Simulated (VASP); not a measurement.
A run of VASP 6.6.1 is set up as follows.

File INCAR:

```
ALGO = Normal
EDIFF = 1E-7
ENCUT = 520
GGA = PE
ISIF = 2
ISMEAR = 0
LASPH = True
LCHARG = True
LELF = True
LREAL = False
LVHAR = True
LWAVE = False
NBANDS = 59
NELM = 60
PREC = Accurate
SIGMA = 0.1
```

File KPOINTS:

```
k-points
0
Gamma
  4 4 4
```

The input POSCAR:

```
HfZr3S8
1.0
    5.8522736900      0.0000000000      0.0000000000
    0.0000000000      7.1520295600      0.0000000000
    0.0000000000      0.0000000000      6.1938392900
Zr Hf S
3 1 8
Direct
    0.0000000000      0.7500000000      0.5000000000
    0.0000000000      0.5000000000      0.0000000000
    0.0000000000      0.2500000000      0.5000000000
    0.0000000000      0.0000000000      0.0000000000
    0.7620900300      0.0000000000      0.6666666700
    0.7620900300      0.7500000000      0.1666666700
    0.7620900300      0.5000000000      0.6666666700
    0.7620900300      0.2500000000      0.1666666700
    0.2379099700      0.2500000000      0.8333333300
    0.2379099700      0.0000000000      0.3333333300
    0.2379099700      0.7500000000      0.8333333300
    0.2379099700      0.5000000000      0.3333333300
```

Potentials or basis: VASP PAW PBE potentials, release 64 (Zr_sv, Hf_pv, S).

The run is started by

```console
$ cat potpaw_PBE.64/Zr_sv/POTCAR potpaw_PBE.64/Hf_pv/POTCAR potpaw_PBE.64/S/POTCAR > POTCAR
$ mpirun -np 1 vasp_std > vasp.out
```

Task: Estimate the band gap on the k mesh.

Result: 0.97 eV (least direct gap 1.15 eV).

Task: What does it give for the largest force?

Result: 1.282 eV/Å.

Stress tensor (GPa, compression positive):
```
 9.84  0.00  0.00
 0.00 10.25  0.00
 0.00  0.00 10.20
```

Caveat: the cell stands under pressure; spin-orbit coupling is left out, which moves the levels of the heavy elements; this functional lacks dispersion, which binds layers or chains, so the pressure and a relaxed spacing across them are unreliable; forces of over 1 eV/Å act on the atoms, so gaps and moduli don't describe the material at rest. A k mesh can miss the band edges.

The PBE single point behind this (12 atoms in its input) took 8.7 min of wall time on one MPI rank of Intel Xeon 8481C. The host was shared, so the time is rough.
